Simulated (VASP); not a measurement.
# MgO in VASP: further runs, part 2 of 3

VASP 6.6.1. Earlier steps stand in the parts before.

## 3. Single point, PBE

This run uses another cell than the first one.

INCAR

```
SYSTEM = MgO
ALGO = Normal
DIPOL = 0.5 0.5 0.500
EDIFF = 1E-6
ENCUT = 520
GGA = PE
GGA_COMPAT = .FALSE.
IDIPOL = 3
ISIF = 2
ISMEAR = 0
LASPH = .TRUE.
LCHARG = .FALSE.
LDIPOL = .TRUE.
LREAL = .FALSE.
LWAVE = .FALSE.
NBANDS = 11
NELM = 120
NELMDL = -8
PREC = Accurate
SIGMA = 0.02
```

KPOINTS

```
k-points
0
G
  9 9 1
  0 0 0
```

POSCAR

```
MgO
1.0
    3.2640000000      0.0000000000      0.0000000000
   -1.6320000000      2.8267069180      0.0000000000
    0.0000000000      0.0000000000     28.0000000000
Mg O
1 1
Direct
    0.3333333333      0.6666666667      0.5127500000
    0.6666666667      0.3333333333      0.4872500000
```

Potentials or basis: VASP PAW PBE potentials, release 64 (Mg, O).

On the command line:

```
cat potpaw_PBE.64/Mg/POTCAR potpaw_PBE.64/O/POTCAR > POTCAR
mpirun -np 1 vasp_std > vasp.out
```

OUTCAR:

```text
SYSTEM = MgO
   EDIFF = 1E-6
   ENCUT = 520
   GGA = PE
   ISIF = 2
   ISMEAR = 0
   LASPH = .TRUE.
   LREAL = .FALSE.
   NELM = 120
   NELMDL = -8
   PREC = Accurate

 ion  position               nearest neighbor table
   1  0.333  0.667  0.513-   2 2.02   2 2.02   2 2.02
   2  0.667  0.333  0.487-   1 2.02   1 2.02   1 2.02

  LATTYP: Found a hexagonal cell.
 ALAT       =     3.2640000000
 C/A-ratio  =     8.5784313725

  Lattice vectors:

 A1 = (   3.2640000000,   0.0000000000,   0.0000000000)
 A2 = (  -1.6320000000,   2.8267069180,   0.0000000000)
 A3 = (   0.0000000000,   0.0000000000,  28.0000000000)

Analysis of symmetry for initial positions (statically):
=====================================================================
 Subroutine PRICEL returns:
 Original cell was already a primitive cell.

 Routine SETGRP: Setting up the symmetry group for a
 hexagonal supercell.

 Subroutine GETGRP returns: Found  6 space group operations
 (whereof  6 operations were pure point group operations)
 out of a pool of 24 trial point group operations.

The static configuration has the point symmetry C_3v.

Analysis of symmetry for dynamics (positions and initial velocities):
=====================================================================
 Subroutine PRICEL returns:
 Original cell was already a primitive cell.

 Routine SETGRP: Setting up the symmetry group for a
 hexagonal supercell.

 Subroutine GETGRP returns: Found  6 space group operations
 (whereof  6 operations were pure point group operations)
 out of a pool of 24 trial point group operations.

The dynamic configuration has the point symmetry C_3v.

 Subroutine INISYM returns: Found  6 space group operations
 (whereof  6 operations are pure point group operations),
 and found     1 'primitive' translations

----------------------------------------------------------------------------------------
[... 110 lines left out ...]
   LRPA    =     F    only Hartree local field effects (RPA)
 non-spin polarized calculation
 Gauss-broadening in eV      SIGMA  =   0.02
  energy-cutoff  :      520.00
  volume of cell :      258.34
 maximum number of plane-waves:      7016
   NGX = 13   NGY = 13   NGZ =105

 number of electron       8.0000007 magnetization

 dipolmoment           0.000000      0.000000     -0.263833 electrons x Angstroem

 Free energy of the ion-electron system (eV)
  ---------------------------------------------------
  ext. energy  EPLUGINS =         0.00000000
  ---------------------------------------------------
  free energy    TOTEN  =        -9.76672214 eV

  energy without entropy =       -9.76672214  energy(sigma->0) =       -9.76672214

 E-fermi :  -4.9525     XC(G=0):  -1.4741

 val. band max:       -5.0956444859   @ k =   0.0000   0.0000   0.0000
 cond. band min:      -4.0286179726   @ k =   0.0000   0.0000   0.0000
 fundamental gap:      1.0670265133
 Fermi energy:        -4.9524851275

 k-point     1 :       0.0000    0.0000    0.0000
  band No.  band energies     occupation
      1     -20.4934      2.00000
      2      -7.0770      2.00000
      3      -5.0956      2.00000
      4      -5.0956      2.00000
      5      -4.0286      0.00000
      6      -1.9344      0.00000
      7      -1.3619      0.00000
      8      -0.3645      0.00000
      9       0.8849      0.00000
     10       2.0663      0.00000
     11       2.9595      0.00000
[... 141 lines left out ...]
 k-point    12 :       0.3333    0.3333    0.0000
  band No.  band energies     occupation
      1     -20.0570      2.00000
      2      -6.6288      2.00000
      3      -6.5067      2.00000
      4      -5.4676      2.00000
      5       0.2600      0.00000
      6       0.4122      0.00000
      7       1.6590      0.00000
      8       4.0908      0.00000
      9       4.2378      0.00000
     10       4.3443      0.00000
     11       4.7613      0.00000

------------------------ aborting loop because EDIFF is reached ----------------------------------------

 vacuum level on the upper side and lower side of the slab       (xc-potential included)        -2.596         2.528

  FORCE on cell =-STRESS in cart. coord.  units (eV):
  Direction    XX          YY          ZZ          XY          YZ          ZX
  --------------------------------------------------------------------------------------
  -------------------------------------------------------------------------------------
  Total       -0.7698936     -0.7698936     -2.3909617      0.0000000      0.0000000      0.0000000
  in kB       -4.7747687     -4.7747687    -14.8283979      0.0000000      0.0000000      0.0000000
  external PRESSURE =      -8.1259784 kB  Pullay stress =       0.0000000 kB

 VOLUME and BASIS-vectors are now :
 -----------------------------------------------------------------------------
  energy-cutoff  :      520.00
  volume of cell :      258.34
      direct lattice vectors                 reciprocal lattice vectors
     3.264000000  0.000000000  0.000000000     0.306372549  0.176884274  0.000000000
    -1.632000000  2.826706918  0.000000000     0.000000000  0.353768547  0.000000000
     0.000000000  0.000000000 28.000000000     0.000000000  0.000000000  0.035714286

 POSITION                                       TOTAL-FORCE (eV/Angst)
 -----------------------------------------------------------------------------------
     -0.00000      1.88447     14.35700         0.000000      0.000000     -3.353678
      1.63200      0.94224     13.64300        -0.000000     -0.000000      3.353678
 -----------------------------------------------------------------------------------
    total drift:                               -0.000000      0.000000      0.000002

  FREE ENERGIE OF THE ION-ELECTRON SYSTEM (eV)
  ---------------------------------------------------
  free  energy   TOTEN  =        -9.7667221383 eV

  energy  without entropy=       -9.7667221383  energy(sigma->0) =       -9.76672214

 vacuum level on the upper side and lower side of the slab        -1.993         3.207
```

stdout:

```text
POSCAR found type information on POSCAR MgO
 POSCAR found :  2 types and       2 ions
 scaLAPACK will be used
 LDA part: xc-table for (Slater+PW92), standard interpolation
 POSCAR, INCAR and KPOINTS ok, starting setup
 FFT: planning ... GRIDC
 FFT: planning ... GRID_SOFT
 FFT: planning ... GRID
 WAVECAR not read
 entering main loop
```

Run time: 45 s. Hardware: 1 thread of Intel Xeon 8481C, shared host; peak memory 0.34 GiB.

Results:

```yaml
Free_energy: -9.7667 eV
Largest_force: 3.354 eV/Å
Band_gap_on_the_k_mesh: 1.07 eV
```

Forces on the atoms (eV/Å):
```
Mg   0.000  0.000 -3.354
O    0.000  0.000  3.354
```

## 4. Single point, PBE

This run uses another cell than the first one.

INCAR

```
  PREC = Accurate
  ENCUT = 520
  EDIFF = 1E-6
  ISMEAR = 0
  SIGMA = 0.02
  LREAL = F
  LASPH = T
  NELM = 120
  ALGO = Normal
  ISIF = 2
  LWAVE = F
  LCHARG = F
  LDIPOL = T
  IDIPOL = 3
  DIPOL = 0.5 0.5 0.500
  GGA = PE
  NBANDS = 11
  GGA_COMPAT = F
  NELMDL = -8
```

KPOINTS

```
Automatic mesh
0
Gamma
  9 9 1
```

POSCAR

```
MgO
1.0
    3.3060000000      0.0000000000      0.0000000000
   -1.6530000000      2.8630799849      0.0000000000
    0.0000000000      0.0000000000     28.0000000000
Mg O
1 1
Direct
    0.3333333333      0.6666666667      0.5127500000
    0.6666666667      0.3333333333      0.4872500000
```

On the command line:

```
cat potpaw_PBE.64/Mg/POTCAR potpaw_PBE.64/O/POTCAR > POTCAR
mpirun -np 1 vasp_std > vasp.out
```

Wall time 53 s (1 thread of Intel Xeon 8481C, shared host); peak memory 0.41 GiB.

Results (log left out):

| Property | Result |
| --- | --- |
| Free energy | -9.7402 eV |
| Largest force | 3.405 eV/Å |
| Band gap on the k mesh | 1.12 eV |

Forces in eV/Å, atoms in the order of the input:
```
Mg   0.000  0.000 -3.405
O    0.000  0.000  3.405
```

Levels at points of the mesh, in eV from the valence-band top:
```
           k point  band 1  band 2  band 3  band 4  band 5  band 6  band 7  band 8
(0.00, 0.00, 0.00)  -15.32   -1.89    0.00    0.00    1.12    3.21    3.78    4.77
```

(Continued in part 3 of 3.)
